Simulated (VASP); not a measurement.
# P (Pm-3m) in VASP: further runs, part 2 of 2

VASP 6.6.1.

## Step 3: Relaxation of shape and atoms at fixed volume, PBE+D3(BJ) (12.28 Å³/atom)

This run uses another cell than the first one, of 12.28 Å³/atom.

Contents of INCAR:

```
PREC = Accurate
ENCUT = 600
EDIFF = 1E-6
ISMEAR = 0
SIGMA = 0.1
LREAL = False
LASPH = True
NELM = 60
ALGO = Normal
ISIF = 4
LWAVE = False
LCHARG = False
GGA = PE
IVDW = 12
IBRION = 2
NSW = 50
EDIFFG = -0.01
```

Contents of KPOINTS:

```
Automatic mesh
0
Gamma
  18 18 18
```

Contents of POSCAR:

```
P
1.0
    2.3068389268      0.0000000000      0.0000000000
    0.0000000000      2.3068389268      0.0000000000
    0.0000000000      0.0000000000      2.3069427507
P
1
Direct
    0.0000000000      0.0000000000      0.0000000000
```

Potentials or basis: VASP PAW PBE potentials, release 64 (P).

Command:

```
$ cat potpaw_PBE.64/P/POTCAR > POTCAR
$ mpirun -np 1 vasp_std > vasp.out
```

OUTCAR:

```text
PREC = Accurate
   ENCUT = 600
   EDIFF = 1E-6
   ISMEAR = 0
   LREAL = False
   LASPH = True
   NELM = 60
   ISIF = 4
   GGA = PE
   IVDW = 12
   IBRION = 2
   NSW = 50
   EDIFFG = -0.01
 IVDW          = 12

 ion  position               nearest neighbor table
   1  0.000  0.000  0.000-

  LATTYP: Found a simple tetragonal cell.
 ALAT       =     2.3068389268
 C/A-ratio  =     1.0000450070

[... 398 lines left out ...]
      4      20.7098      0.00000
      5      23.4639      0.00000
      6      26.6818      0.00000

 [... further k-points ...]

------------------------ aborting loop because EDIFF is reached ----------------------------------------

 Edisp (eV)   -0.57576

 E8    (eV) :    -0.2170

  FORCE on cell =-STRESS in cart. coord.  units (eV):
  Direction    XX          YY          ZZ          XY          YZ          ZX
  --------------------------------------------------------------------------------------
  -------------------------------------------------------------------------------------
  Total       1.64300     1.64300     1.64150     0.00000     0.00000    -0.00000
  in kB     214.42611   214.42611   214.22958     0.00000     0.00000    -0.00000
  external pressure =      214.36 kB  Pullay stress =        0.00 kB

 VOLUME and BASIS-vectors are now :
 -----------------------------------------------------------------------------
  energy-cutoff  :      600.00
  volume of cell :       12.28
      direct lattice vectors                 reciprocal lattice vectors
     2.306838927  0.000000000  0.000000000     0.433493639  0.000000000  0.000000000
     0.000000000  2.306838927  0.000000000     0.000000000  0.433493639  0.000000000
     0.000000000  0.000000000  2.306942751     0.000000000  0.000000000  0.433474129

 POSITION                                       TOTAL-FORCE (eV/Angst)
 -----------------------------------------------------------------------------------
      0.00000      0.00000      0.00000         0.000000      0.000000      0.000000
 -----------------------------------------------------------------------------------
    total drift:                                0.000000      0.000000      0.000000

  FREE ENERGIE OF THE ION-ELECTRON SYSTEM (eV)
  ---------------------------------------------------
  free  energy   TOTEN  =        -5.6634752746 eV

  energy  without entropy=       -5.6619421749  energy(sigma->0) =       -5.66270872

 reached required accuracy - stopping structural energy minimisation
```

OSZICAR:

```text
N       E                     dE             d eps       ncg     rms          rms(c)
DAV:   1     0.397178189764E+01    0.39718E+01   -0.24800E+03  6924   0.702E+02
DAV:   2    -0.495701092475E+01   -0.89288E+01   -0.84683E+01  9570   0.758E+01
DAV:   3    -0.509621902257E+01   -0.13921E+00   -0.13798E+00  7950   0.994E+00
DAV:   4    -0.509670871292E+01   -0.48969E-03   -0.48962E-03 10572   0.489E-01
DAV:   5    -0.509670911577E+01   -0.40285E-06   -0.40316E-06  8130   0.802E-03    0.626E+00
DAV:   6    -0.509028390644E+01    0.64252E-02   -0.19649E-03  9108   0.378E-01    0.377E+00
DAV:   7    -0.508764685664E+01    0.26370E-02   -0.34008E-03  8826   0.600E-01    0.103E-01
DAV:   8    -0.508770077160E+01   -0.53915E-04   -0.61595E-05  8682   0.797E-02    0.371E-02
DAV:   9    -0.508771599923E+01   -0.15228E-04   -0.18564E-05  8460   0.441E-02    0.462E-03
DAV:  10    -0.508771646781E+01   -0.46858E-06   -0.56041E-07  7020   0.615E-03
   1 F= -.56634753E+01 E0= -.56627087E+01  d E =-.566348E+01
```

Wall time 13 s (1 thread of Intel Xeon 6975P-C (Granite Rapids), shared host); peak memory 0.16 GiB.

Results:

```yaml
Free_energy: -5.6635 eV
Pressure_after_relaxing: 21.4 GPa
Band_gap_on_the_k_mesh: zero (an odd number of electrons rules out a gap without spin polarisation)
Dispersion_energy_per_atom: -0.576 eV
```

Final structure:
```xyz
1
Lattice="2.3068 0.0000 0.0000 0.0000 2.3068 0.0000 0.0000 0.0000 2.3069" Properties=species:S:1:pos:R:3 pbc="T T T"
P     0.0000    0.0000    0.0000
```

Levels at points of the mesh, in eV from the Fermi level:
```csv
k point,band 1,band 2,band 3,band 4,band 5,band 6
"(0.00, 0.00, 0.00)",-18.28,6.10,6.10,6.10,6.62,6.62
"(0.50, 0.00, 0.00)",-13.02,-10.15,9.58,9.72,9.72,15.19
"(0.50, 0.50, 0.00)",-7.19,-6.06,-6.06,-0.06,13.16,18.14
"(0.00, 0.00, 0.50)",-13.02,-10.15,9.58,9.72,9.72,15.19
"(0.50, 0.00, 0.50)",-7.20,-6.06,-6.06,-0.06,13.16,18.14
"(0.50, 0.50, 0.50)",-2.28,-2.28,-2.28,0.63,4.14,4.14
```

Caveat: an odd number of electrons without spin polarisation forces a metal; a magnetic or distorted state may lie lower.

## Step 4: Relaxation of shape and atoms at fixed volume, PBE+D3(BJ) (12.69 Å³/atom)

This run uses another cell than the first one, of 12.69 Å³/atom.

Contents of INCAR:

```
SYSTEM = P
PREC = Accurate
ENCUT = 600
EDIFF = 1E-6
ISMEAR = 0
SIGMA = 0.1
LREAL = .FALSE.
LASPH = .TRUE.
NELM = 60
ALGO = Normal
ISIF = 4
LWAVE = .FALSE.
LCHARG = .FALSE.
GGA = PE
IVDW = 12
IBRION = 2
NSW = 50
EDIFFG = -0.01
```

Contents of KPOINTS:

```
regular mesh
0
G
  18 18 18
  0 0 0
```

Contents of POSCAR:

```
P
1.0
    2.3327606350      0.0000000000      0.0000000000
    0.0000000000      2.3327606350      0.0000000000
    0.0000000000      0.0000000000      2.3328656256
P
1
Direct
    0.0000000000      0.0000000000      0.0000000000
```

Command:

```
$ cat potpaw_PBE.64/P/POTCAR > POTCAR
$ mpirun -np 1 vasp_std > vasp.out
```

Wall time 15 s (1 thread of Intel Xeon 6975P-C (Granite Rapids), shared host); peak memory 0.16 GiB.

Results (log left out):

```
Free energy                : -5.7103 eV
Pressure after relaxing    : 14.6 GPa
Band gap on the k mesh     : zero (an odd number of electrons rules out a gap without spin polarisation)
Dispersion energy per atom : -0.557 eV
```

Final structure:
```xyz
1
Lattice="2.3328 0.0000 0.0000 0.0000 2.3328 0.0000 0.0000 0.0000 2.3329" Properties=species:S:1:pos:R:3 pbc="T T T"
P     0.0000    0.0000    0.0000
```

Levels at points of the mesh, in eV from the Fermi level:
```
           k point  band 1  band 2  band 3  band 4  band 5  band 6
(0.00, 0.00, 0.00)  -17.90    5.89    5.90    5.90    6.68    6.68
(0.50, 0.00, 0.00)  -12.83   -9.83    9.34    9.35    9.55   15.04
(0.50, 0.50, 0.00)   -7.24   -5.88   -5.88    0.18   12.60   17.90
(0.00, 0.00, 0.50)  -12.83   -9.83    9.35    9.35    9.55   15.04
(0.50, 0.00, 0.50)   -7.24   -5.88   -5.88    0.18   12.60   17.90
(0.50, 0.50, 0.50)   -2.25   -2.25   -2.25    0.15    4.28    4.28
```

Caveat: an odd number of electrons without spin polarisation forces a metal; a magnetic or distorted state may lie lower.

## Step 5: Relaxation of shape and atoms at fixed volume, PBE+D3(BJ) (13.11 Å³/atom)

This run uses another cell than the first one, of 13.11 Å³/atom.

Contents of INCAR:

```
PREC = Accurate
ENCUT = 600
EDIFF = 1E-6
ISMEAR = 0
SIGMA = 0.1
LREAL = F
LASPH = T
NELM = 60
ALGO = Normal
ISIF = 4
LWAVE = F
LCHARG = F
GGA = PE
IVDW = 12
IBRION = 2
NSW = 50
EDIFFG = -0.01
```

Contents of KPOINTS:

```
Automatic mesh
0
Gamma
  18 18 18
```

Contents of POSCAR:

```
P
1.0
    2.3581187155      0.0000000000      0.0000000000
    0.0000000000      2.3581187155      0.0000000000
    0.0000000000      0.0000000000      2.3582248474
P
1
Direct
    0.0000000000      0.0000000000      0.0000000000
```

Command:

```
$ cat potpaw_PBE.64/P/POTCAR > POTCAR
$ mpirun -np 1 vasp_std > vasp.out
```

Wall time 15 s (1 thread of Intel Xeon 6975P-C (Granite Rapids), shared host); peak memory 0.17 GiB.

It converged, with:

```yaml
Free_energy: -5.7405 eV
Pressure_after_relaxing: 8.7 GPa
Band_gap_on_the_k_mesh: zero (an odd number of electrons rules out a gap without spin polarisation)
Dispersion_energy_per_atom: -0.539 eV
```

Final structure:
```
P
1.0
     2.35812    0.00000    0.00000
     0.00000    2.35812    0.00000
     0.00000    0.00000    2.35822
P
1
Cartesian
  0.0000 0.0000 0.0000
```

Levels at points of the mesh, in eV from the Fermi level:
| k point | band 1 | band 2 | band 3 | band 4 | band 5 | band 6 |
| --- | --- | --- | --- | --- | --- | --- |
| (0.00, 0.00, 0.00) | -17.53 | 5.70 | 5.70 | 5.70 | 6.74 | 6.74 |
| (0.50, 0.00, 0.00) | -12.64 | -9.52 | 8.99 | 9.00 | 9.53 | 14.90 |
| (0.50, 0.50, 0.00) | -7.28 | -5.71 | -5.71 | 0.41 | 12.09 | 17.68 |
| (0.00, 0.00, 0.50) | -12.65 | -9.52 | 9.00 | 9.00 | 9.53 | 14.90 |
| (0.50, 0.00, 0.50) | -7.28 | -5.71 | -5.71 | 0.41 | 12.09 | 17.68 |
| (0.50, 0.50, 0.50) | -2.21 | -2.21 | -2.21 | -0.28 | 4.40 | 4.40 |

Caveat: an odd number of electrons without spin polarisation forces a metal; a magnetic or distorted state may lie lower.

## Step 6: Overview

```csv
task,level,cell,cutoff (eV),gap on the mesh (eV),pressure (GPa)
single point,r2SCAN,"a = 2.407 Å, 1 atom",520,none,4.1
relaxation of shape and atoms at fixed volume,PBE+D3(BJ),"relaxed from a = 2.307 Å, 1 atom",600,none,21.4
relaxation of shape and atoms at fixed volume,PBE+D3(BJ),"relaxed from a = 2.333 Å, 1 atom",600,none,14.6
relaxation of shape and atoms at fixed volume,PBE+D3(BJ),"relaxed from a = 2.358 Å, 1 atom",600,none,8.7
```

Alike in all rows: potentials or basis VASP PAW PBE potentials, release 64 (P); no spin polarisation; k mesh 18 × 18 × 18; smearing gaussian 0.1 eV.

Caveats: an odd number of electrons without spin polarisation forces a metal; a magnetic or distorted state may lie lower; the cell stands under pressure (at least some runs); the PAW data sets were made with another functional, which shifts forces and pressure a little (at least some runs).

Total energies depend on the potentials used, so only differences within one code and one set of settings carry meaning.
